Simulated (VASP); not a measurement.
A run of VASP 6.6.1 is set up as follows.

File INCAR:

```
ALGO     = Normal         # electronic algorithm
EDIFF    = 1E-6           # SCF threshold, eV
ENCUT    = 500            # plane-wave cutoff, eV
GGA      = PS             # functional
GGA_COMPAT= F            
ISIF     = 2              # what is computed and relaxed
ISMEAR   = -1             # smearing method
LASPH    = T              # aspherical terms in the spheres
LCHARG   = F              # write CHGCAR
LREAL    = F              # projectors in reciprocal space
LWAVE    = F              # write WAVECAR
NBANDS   = 15             # bands
NELM     = 120            # most SCF steps
PREC     = Accurate       # precision mode
SIGMA    = 0.05           # smearing width, eV
```

KPOINTS

```
k-points
0
Gamma
  7 7 7
```

File POSCAR:

```
RbCl
1.0
    0.0000000000      3.2956827511      3.2956827511
    3.2956827511      0.0000000000      3.2956827511
    3.2956827511      3.2956827511      0.0000000000
Rb Cl
1 1
Direct
    0.0000000000      0.0000000000      0.0000000000
    0.5000000000      0.5000000000      0.5000000000
```

Potentials or basis: VASP PAW PBE potentials, release 64 (Rb_sv, Cl).

Command:

```console
$ cat potpaw_PBE.64/Rb_sv/POTCAR potpaw_PBE.64/Cl/POTCAR > POTCAR
$ mpirun -np 1 vasp_std > vasp.out
```

Task: Estimate the band gap on the k mesh.

Result: 4.83 eV, direct.

Task: Predict the pressure.

Result: -0.3 GPa.

Caveat: the PAW data sets were made with another functional, which shifts forces and pressure a little. A k mesh can miss the band edges.

Time and hardware: the PBEsol single point behind this (2 atoms in its input) needed 14 s on one MPI rank of AMD EPYC 9R45 (Zen 5). The host was shared with other jobs, which can slow a run.
